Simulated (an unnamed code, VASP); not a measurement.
Au in VASP and in the unnamed code

POSCAR

```
Au
1.0
    2.8999984104      0.0000000000      0.0000000000
   -1.4499992052      2.5114722944      0.0000000000
    0.0000000000      0.0000000000      4.8800000000
Au
2
Direct
    0.2564122517      0.6103565268      0.7090163934
    0.6666666667      0.3333333333      0.2500000000
```

The input INCAR.step1:

```
PREC = Accurate
ENCUT = 550
ISMEAR = 0
SIGMA = 0.15
LREAL = False
LASPH = True
NELM = 120
NBANDS = 18
GGA = PE
ALGO = Normal
EDIFF = 1E-5
LWAVE = True
LCHARG = False
GGA_COMPAT = False
KPAR = 4
```

INCAR.step2

```
PREC = Accurate
ENCUT = 550
EDIFF = 1E-6
ISMEAR = 0
SIGMA = 0.15
LREAL = False
LASPH = True
NELM = 120
ALGO = Normal
ISIF = 2
LWAVE = False
LCHARG = True
METAGGA = R2SCAN
LMIXTAU = True
LVHAR = True
NBANDS = 18
ISTART = 1
GGA_COMPAT = False
KPAR = 4
```

Contents of KPOINTS:

```
Automatic mesh
0
Gamma
  18 18 10
```

Input for the unnamed code:

```yaml
crystal:
  lattice:
    - [2.8999984104, 0.0, 0.0]
    - [-1.4499992052, 2.5114722944, 0.0]
    - [0.0, 0.0, 4.88]
  atoms:
    - { symbol: Au, position: [0.2564122517, 0.6103565268, 0.7090163934] }
    - { symbol: Au, position: [0.6666666667, 0.3333333333, 0.25] }
basis:
  ecutwfc: 500
kpoints:
  mp_grid: { grid: [18, 18, 10] }
hamiltonian:
  xc: r2scan
scf:
  occupations: { method: gaussian, width: 0.15 }
output:
  forces: true
  stress: true
  eigenvalues: true
```

Alike in both runs: task single point; functional r2SCAN; k mesh 18 × 18 × 10; occupations gaussian, width 0.15 eV; no spin polarisation.

|  | VASP | unnamed code |
| --- | --- | --- |
| version | VASP 6.6.1 | unnamed code |
| potentials or method | VASP PAW PBE potentials, release 64 (Au) | scalar-relativistic, plane waves, PAW |
| plane-wave cutoff (eV) | 550 | 500 |
| valence electrons in the cell | 22 | 38 |

The unnamed code gave:

```
gap on the k mesh at the Fermi level (eV)                     : none
pressure (GPa)                                                : 2.3
traceless stress, the component that is largest in VASP (GPa) : 2.25
rms of the force components (eV/Å)                            : 0.834
```

Which values does VASP return?

gap on the k mesh at the Fermi level (eV): none; pressure (GPa): 2.6; traceless stress, the component that is largest in VASP (GPa): 2.26; rms of the force components (eV/Å): 0.845.

VASP's potentials were made for PBE, not for r2SCAN. Atom by atom the forces differ by 0.011 eV/Å (rms over components). A gap of «none» marks a metal or a gap that the smearing closes. VASP's potentials hold 22 valence electrons a cell and the unnamed code's 38, so a difference there can come from the potentials and not from the codes.

Neither program's run includes spin-orbit coupling.

Cost of the runs:

- unnamed code: 49 s of wall time on 1 thread of an AMD EPYC 9R45 (Zen 5), started by `dft run input.yaml --threads 1 --pin off --max-ram 2560MiB --backend cpu --events-out ev --progress --plain --runs-dir out`.

Each time is that of a single run on a host shared with other jobs, which can slow it. A time includes anything else that the run computed. The unnamed code was a development build.
